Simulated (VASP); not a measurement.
SrHf2O5: single point with PBE

Crystal: SrHf2O5.

```
Sr Hf O
1.0
     4.08548    0.00000    0.00000
     0.00000    6.66584    2.06267
     0.00000   -6.66584    2.06267
Sr Hf O
1 2 5
Cartesian
  2.0427 0.0000 3.9681
  0.0000 -2.0630 2.0687
  0.0000 2.0630 2.0687
  2.0427 -1.7344 1.9513
  0.0000 4.2451 2.0611
  0.0000 -4.2451 2.0611
  2.0427 1.7344 1.9513
  0.0000 0.0000 2.4358
```

```yaml
Program: VASP 6.6.1
Task: single point
Functional: PBE
Potentials_or_basis: VASP PAW PBE potentials, release 64 (Sr_sv, Hf_pv, O)
Cutoff: 520 eV
k_mesh: 6 × 6 × 6
Occupations: gaussian, width 0.02 eV
Spin: no spin polarisation
```

- Pressure: -1.7 GPa
- Largest force: 0.081 eV/Å
- Band gap on the k mesh: 3.65 eV, indirect (least direct gap 4.09 eV)

Forces on the atoms (eV/Å):
```
Sr   0.000  0.000  0.031
Hf   0.000  0.011  0.011
Hf   0.000 -0.011  0.011
O    0.000 -0.076  0.018
O    0.000 -0.067 -0.003
O    0.000  0.067 -0.003
O    0.000  0.076  0.018
O    0.000  0.000 -0.081
```

Stress tensor (GPa, compression positive):
```
-1.65  0.00  0.00
 0.00 -1.77  0.00
 0.00  0.00 -1.57
```

Levels at points of the mesh, in eV from the valence-band top:
```tsv
k point	band 27	band 28	band 29	band 30	band 31	band 32	band 33	band 34
(0.00, 0.00, 0.00)	-0.95	-0.72	-0.53	-0.45	3.65	3.73	4.35	4.35
(0.50, 0.00, 0.00)	-1.59	-1.55	-1.17	-0.06	4.25	4.88	5.24	5.54
(0.00, 0.50, 0.00)	-1.35	-0.94	-0.74	-0.36	4.81	5.14	5.31	5.67
(0.50, 0.50, 0.00)	-1.42	-0.56	-0.40	-0.03	4.42	5.22	5.93	6.16
(0.00, 0.50, 0.50)	-1.25	-0.91	-0.89	-0.43	3.69	4.00	4.11	4.89
(0.50, 0.50, 0.50)	-1.76	-1.55	-0.88	-0.06	4.47	5.09	5.54	5.62
```

It took 3.3 min on 1 thread of Intel(R) Xeon(R) 6975P-C (Granite Rapids), on a shared host, peak memory 0.4 GiB.

Caveat: spin-orbit coupling is left out, which moves the levels of the heavy elements. A k mesh can miss the band edges.
